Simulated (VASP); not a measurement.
# SiC (P6_3mc) in VASP: single point with PBE

Aim: the single point of SiC with PBE.

All numbers are computed with VASP 6.6.1; they aren't measurements. Logs are shortened: lines on timing, memory, paths and dates and some standing lists are left out, and cuts for length are marked.

### Step 1. The cell of the first run

It takes space group P6_3mc (No. 186, hexagonal). The conventional cell has a = 3.092 Å, b = 3.092 Å, c = 5.074 Å, α = 90.00°, β = 90.00°, γ = 120.00°. Si (site symmetry 3m) has 4 C at 1.89 to 1.91 Å within 2.5 Å. C (site symmetry 3m) has 4 Si at 1.89 to 1.91 Å within 2.5 Å.

### Step 2. Single point, PBE

Contents of INCAR:

```
PREC     = Accurate       # precision mode
ENCUT    = 520            # plane-wave cutoff, eV
EDIFF    = 1E-6           # SCF threshold, eV
ISMEAR   = 0              # smearing method
SIGMA    = 0.05           # smearing width, eV
LREAL    = Auto         
LASPH    = T              # aspherical terms in the spheres
NELM     = 80             # most SCF steps
ALGO     = Normal         # electronic algorithm
ISIF     = 2              # what is computed and relaxed
LWAVE    = F              # write WAVECAR
LCHARG   = F              # write CHGCAR
GGA      = PE             # functional
NBANDS   = 46             # bands
```

Contents of KPOINTS:

```
Automatic mesh
0
Gamma
  6 6 6
```

Contents of POSCAR:

```
SiC
1.0
    1.5458832036     -2.6775482513      5.0740211774
    1.5458832036     -2.6775482513     -5.0740211774
    3.0917664074      5.3550965026      0.0000000000
Si C
8 8
Direct
    0.3356150990      0.3310515677      0.1666666667
    0.8356150990      0.8310515677      0.1666666667
    0.3356150990      0.3310515677      0.6666666667
    0.8356150990      0.8310515677      0.6666666667
    0.9189484323      0.4143849010      0.3333333333
    0.4189484323      0.9143849010      0.3333333333
    0.9189484323      0.4143849010      0.8333333333
    0.4189484323      0.9143849010      0.8333333333
    0.5235515677      0.1431150990      0.1666666667
    0.0235515677      0.6431150990      0.1666666667
    0.5235515677      0.1431150990      0.6666666667
    0.0235515677      0.6431150990      0.6666666667
    0.1068849010      0.2264484323      0.3333333333
    0.6068849010      0.7264484323      0.3333333333
    0.1068849010      0.2264484323      0.8333333333
    0.6068849010      0.7264484323      0.8333333333
```

Potentials or basis: VASP PAW PBE potentials, release 64 (Si, C).

On the command line:

```
$ cat potpaw_PBE.64/Si/POTCAR potpaw_PBE.64/C/POTCAR > POTCAR
$ mpirun -np 1 vasp_std > vasp.out
```

OUTCAR:

```text
PREC = Accurate
   ENCUT = 520
   EDIFF = 1E-6
   ISMEAR = 0
   LREAL = Auto
   LASPH = T
   NELM = 80
   ISIF = 2
   GGA = PE

 ion  position               nearest neighbor table
   1  0.336  0.331  0.167-  14 1.89  13 1.89  15 1.89   9 1.91   2 3.09   2 3.09   4 3.09   4 3.09
                             3 3.09   3 3.09   5 3.10   6 3.10   6 3.10   5 3.10   8 3.10   7 3.10
   2  0.836  0.831  0.167-  13 1.89  14 1.89  16 1.89  10 1.91   1 3.09   1 3.09   3 3.09   3 3.09
                             4 3.09   4 3.09   6 3.10   5 3.10   6 3.10   5 3.10   8 3.10   7 3.10
   3  0.336  0.331  0.667-  16 1.89  15 1.89  13 1.89  11 1.91   4 3.09   4 3.09   2 3.09   2 3.09
                             1 3.09   1 3.09   7 3.10   8 3.10   8 3.10   7 3.10   6 3.10   5 3.10
   4  0.836  0.831  0.667-  15 1.89  16 1.89  14 1.89  12 1.91   3 3.09   3 3.09   1 3.09   1 3.09
                             2 3.09   2 3.09   8 3.10   7 3.10   8 3.10   7 3.10   6 3.10   5 3.10
   5  0.919  0.414  0.333-   9 1.89  10 1.89  12 1.89  13 1.91   6 3.09   6 3.09   8 3.09   8 3.09
                             7 3.09   7 3.09   2 3.10   1 3.10   1 3.10   2 3.10   3 3.10   4 3.10
   6  0.419  0.914  0.333-  10 1.89   9 1.89  11 1.89  14 1.91   5 3.09   5 3.09   7 3.09   7 3.09
                             8 3.09   8 3.09   1 3.10   2 3.10   1 3.10   2 3.10   3 3.10   4 3.10
   7  0.919  0.414  0.833-  11 1.89  12 1.89  10 1.89  15 1.91   8 3.09   8 3.09   6 3.09   6 3.09
                             5 3.09   5 3.09   4 3.10   3 3.10   3 3.10   4 3.10   1 3.10   2 3.10
   8  0.419  0.914  0.833-  12 1.89  11 1.89   9 1.89  16 1.91   7 3.09   7 3.09   5 3.09   5 3.09
                             6 3.09   6 3.09   3 3.10   4 3.10   3 3.10   4 3.10   1 3.10   2 3.10
   9  0.524  0.143  0.167-   5 1.89   6 1.89   8 1.89   1 1.91
  10  0.024  0.643  0.167-   6 1.89   5 1.89   7 1.89   2 1.91
  11  0.524  0.143  0.667-   7 1.89   8 1.89   6 1.89   3 1.91
  12  0.024  0.643  0.667-   8 1.89   7 1.89   5 1.89   4 1.91
  13  0.107  0.226  0.333-   2 1.89   1 1.89   3 1.89   5 1.91
  14  0.607  0.726  0.333-   1 1.89   2 1.89   4 1.89   6 1.91
  15  0.107  0.226  0.833-   4 1.89   3 1.89   1 1.89   7 1.91
  16  0.607  0.726  0.833-   3 1.89   4 1.89   2 1.89   8 1.91

  LATTYP: Found a face centered orthorhombic cell.
 ALAT       =     6.1835328146
 B/A-ratio  =     1.6411398887
 C/A-ratio  =     1.7320508076

  Lattice vectors:

 A1 = (   4.6376496110,   2.6775482513,  -5.0740211774)
 A2 = (   6.1835328146,   0.0000000000,   0.0000000000)
 A3 = (   1.5458832036,  -2.6775482513,  -5.0740211774)

Analysis of symmetry for initial positions (statically):
=====================================================================
 Subroutine PRICEL returns following result:

  LATTYP: Found a hexagonal cell.
 ALAT       =     3.0917664073
 C/A-ratio  =     1.6411398886

  Lattice vectors:

 A1 = (  -1.5458832037,  -2.6775482513,   0.0000000000)
 A2 = (  -1.5458832036,   2.6775482513,   0.0000000000)
 A3 = (   0.0000000000,   0.0000000000,  -5.0740211774)

   4 primitive cells build up your supercell.

 Routine SETGRP: Setting up the symmetry group for a
 face centered orthorhombic supercell.

 Subroutine GETGRP returns: Found  4 space group operations
 (whereof  2 operations were pure point group operations)
 out of a pool of  8 trial point group operations.

The static configuration has the point symmetry C_1h.
 The point group associated with its full space group is C_2v.

Analysis of symmetry for dynamics (positions and initial velocities):
=====================================================================
 Subroutine PRICEL returns following result:

  LATTYP: Found a hexagonal cell.
 ALAT       =     3.0917664073
 C/A-ratio  =     1.6411398886

  Lattice vectors:

 A1 = (  -1.5458832037,  -2.6775482513,   0.0000000000)
 A2 = (  -1.5458832036,   2.6775482513,   0.0000000000)
 A3 = (   0.0000000000,   0.0000000000,  -5.0740211774)

   4 primitive cells build up your supercell.

 Routine SETGRP: Setting up the symmetry group for a
 face centered orthorhombic supercell.

 Subroutine GETGRP returns: Found  4 space group operations
 (whereof  2 operations were pure point group operations)
 out of a pool of  8 trial point group operations.

[... 31 lines left out ...]
                 3           9
                 4          13

----------------------------------------------------------------------------------------

 KPOINTS: Automatic mesh

Automatic generation of k-mesh.
 Grid dimensions read from file:
 generate k-points for:    6    6    6

 Generating k-lattice:

  Cartesian coordinates                     Fractional coordinates (reciprocal lattice)
     0.026953308 -0.015561500  0.016423529     0.166666667  0.000000000  0.000000000
     0.026953308 -0.015561500 -0.016423529     0.000000000  0.166666667  0.000000000
     0.026953308  0.015561500  0.000000000     0.000000000  0.000000000  0.166666667

  Length of vectors
     0.035190530  0.035190530  0.031123000

  Shift w.r.t. Gamma in fractional coordinates (k-lattice)
     0.000000000  0.000000000  0.000000000

 Subroutine IBZKPT returns following result:
 ===========================================

 Found     46 irreducible k-points:

 Following reciprocal coordinates:
            Coordinates               Weight
  0.000000  0.000000  0.000000      1.000000
  0.166667  0.000000 -0.000000      8.000000
  0.333333  0.000000  0.000000      8.000000
  0.500000  0.000000 -0.000000      4.000000
  0.166667  0.166667 -0.000000      4.000000
  0.333333  0.166667 -0.000000      8.000000
[... 16 lines left out ...]
  0.333333  0.333333  0.166667      2.000000
 -0.333333  0.333333  0.166667      4.000000
 [... further k-points ...]
   k-points           NKPTS =     46   k-points in BZ     NKDIM =     46   number of bands    NBANDS=     46
   number of dos      NEDOS =    301   number of ions     NIONS =     16
   total plane-waves  NPLWV = 110592
   dimension x,y,z NGX =    48 NGY =   48 NGZ =   48
   dimension x,y,z NGXF=    96 NGYF=   96 NGZF=   96
   ions per type =               8   8
   NGX,Y,Z   is equivalent  to a cutoff of  13.43, 13.43, 12.90 a.u.
   NGXF,Y,Z  is equivalent  to a cutoff of  26.86, 26.86, 25.81 a.u.
 SYSTEM =  unknown system
   PREC   = accura    normal or accurate (medium, high low for compatibility)
   ISTART =      0    job   : 0-new  1-cont  2-samecut
   ICHARG =      2    charge: 1-file 2-atom 10-const
   ISPIN  =      1    spin polarized calculation?
   LNONCOLLINEAR =      F non collinear calculations
   LSORBIT =      F    spin-orbit coupling
   LASPH  =      T    aspherical Exc in radial PAW
   ENCUT  =  520.0 eV  38.22 Ry    6.18 a.u.  11.05 11.05 11.50*2*pi/ulx,y,z
   NELM   =     80;   NELMIN=  2; NELMDL= -5     # of ELM steps
   EDIFF  = 0.1E-05   stopping-criterion for ELM
   LREAL  =      T    real-space projection
   EDIFFG = 0.1E-04   stopping-criterion for IOM
   NSW    =      0    number of steps for IOM
   IBRION =     -1    ionic relax: 0-MD 1-quasi-New 2-CG
   NFREE  =      0    steps in history (QN), initial steepest desc. (CG)
   ISIF   =      2    stress and relaxation
   ISYM   =      2    0-nonsym 1-usesym 2-fastsym
   POTIM  = 0.5000    time-step for ionic-motion
   TEBEG  =    0.0;   TEEND  =   0.0 temperature during run
   PSTRESS=    0.0 pullay stress
   NELECT =      64.0000    total number of electrons
   NUPDOWN=      -1.0000    fix difference up-down
   EMIN   =  10.00;   EMAX   =-10.00  energy-range for DOS
   EFERMI =   0.00;   METHOD = LEGACY
   ISMEAR =     0;   SIGMA  =   0.05  broadening in eV -4-tet -1-fermi 0-gaus
   EFERMI_NEDOS =   21; number of points for ismear=-14 and -15
   IALGO  =     38    algorithm
   IMIX   =      4    mixing-type and parameters
     AMIX     =   0.40;   BMIX     =  1.00
     AMIX_MAG =   1.60;   BMIX_MAG =  1.00
  volume/ion in A,a.u.               =      10.50        70.87
  Fermi-wavevector in a.u.,A,eV,Ry     =   1.186723  2.242582 19.161245  1.408312
  Thomas-Fermi vector in A             =   2.322890
   LORBIT       =      0    0 simple, 1 ext, 2 COOP (PROOUT), +10 PAW based schemes
   GGA     = PE    functional components
   LHFCALC =     F    Hartree Fock is set to
   AEXX    =    0.0000 exact exchange contribution
   IVDW    =     0    specifies the selected vdW correction
   LEPSILON=     F    determine dielectric tensor
   LRPA    =     F    only Hartree local field effects (RPA)
 non-spin polarized calculation
 Gauss-broadening in eV      SIGMA  =   0.05
  energy-cutoff  :      520.00
  volume of cell :      168.02
 maximum number of plane-waves:      4574
 NGX is ok and might be reduce to    48

 number of electron      63.9999997 magnetization

 Free energy of the ion-electron system (eV)
  ---------------------------------------------------
  ext. energy  EPLUGINS =         0.00000000
  ---------------------------------------------------
  free energy    TOTEN  =      -120.44695523 eV

  energy without entropy =     -120.44695523  energy(sigma->0) =     -120.44695523

 E-fermi :   8.2900     XC(G=0): -11.2833

 val. band max:        8.0853459930   @ k =   0.0000   0.0000   0.0000
 cond. band min:      10.3896565564   @ k =  -0.3333  -0.3333   0.3333
 fundamental gap:      2.3043105634
 Fermi energy:         8.2899892851

 k-point     1 :       0.0000    0.0000    0.0000
  band No.  band energies     occupation
      1      -7.3611      2.00000
      2      -4.0896      2.00000
      3      -3.8517      2.00000
      4      -3.2355      2.00000
      5      -3.2355      2.00000
      6      -3.2355      2.00000
[... 1117 lines left out ...]
     43      14.9490      0.00000
     44      15.0786      0.00000

 [... further k-points ...]

 [bands above 44 left out]

------------------------ aborting loop because EDIFF is reached ----------------------------------------

  FORCE on cell =-STRESS in cart. coord.  units (eV):
  Direction    XX          YY          ZZ          XY          YZ          ZX
  --------------------------------------------------------------------------------------
  -------------------------------------------------------------------------------------
  Total       -0.0099706      0.0085376     -0.0523861     -0.0160286      0.0000000      0.0000000
  in kB       -0.0950768      0.0814126     -0.4995397     -0.1528443      0.0000000      0.0000000
  external PRESSURE =      -0.1710680 kB  Pullay stress =       0.0000000 kB

 VOLUME and BASIS-vectors are now :
 -----------------------------------------------------------------------------
  energy-cutoff  :      520.00
  volume of cell :      168.02
      direct lattice vectors                 reciprocal lattice vectors
     1.545883204 -2.677548251  5.074021177     0.161719850 -0.093368999  0.098541173
     1.545883204 -2.677548251 -5.074021177     0.161719850 -0.093368999 -0.098541173
     3.091766407  5.355096503  0.000000000     0.161719850  0.093368999  0.000000000

 POSITION                                       TOTAL-FORCE (eV/Angst)
 -----------------------------------------------------------------------------------
      1.54588     -0.89252      0.02316        -0.000288     -0.000166      0.003514
      3.09177     -3.57006      0.02316        -0.000288     -0.000166      0.003514
      3.09177      1.78503      0.02316        -0.000288     -0.000166      0.003514
      4.63765     -0.89252      0.02316        -0.000288     -0.000166      0.003514
      3.09177     -1.78503      2.56017         0.000288      0.000166      0.003514
      3.09177     -1.78503     -2.51386         0.000288      0.000166      0.003514
[... 8 lines left out ...]
      3.09177      3.57006     -0.60667         0.000381      0.000220     -0.003514
      4.63765      0.89252     -0.60667         0.000381      0.000220     -0.003514
 -----------------------------------------------------------------------------------
    total drift:                               -0.000000     -0.000000      0.061697

  FREE ENERGIE OF THE ION-ELECTRON SYSTEM (eV)
  ---------------------------------------------------
  free  energy   TOTEN  =      -120.4469552259 eV

  energy  without entropy=     -120.4469552259  energy(sigma->0) =     -120.44695523
```

Wall time 8.9 min (1 thread of Intel Xeon Platinum 8488C (Sapphire Rapids), shared host); peak memory 0.43 GiB.

Results:

```yaml
Free_energy: -120.4470 eV
Pressure: 0.0 GPa
Largest_force: 0.004 eV/Å
Band_gap_on_the_k_mesh: 2.30 eV
```

Forces in eV/Å, atoms in the order of the input:
```
Si   0.000  0.000  0.004
Si   0.000  0.000  0.004
Si   0.000  0.000  0.004
Si   0.000  0.000  0.004
Si   0.000  0.000  0.004
Si   0.000  0.000  0.004
Si   0.000  0.000  0.004
Si   0.000  0.000  0.004
C    0.000  0.000 -0.004
C    0.000  0.000 -0.004
C    0.000  0.000 -0.004
C    0.000  0.000 -0.004
C    0.000  0.000 -0.004
C    0.000  0.000 -0.004
C    0.000  0.000 -0.004
C    0.000  0.000 -0.004
```

A k mesh can miss the band edges.
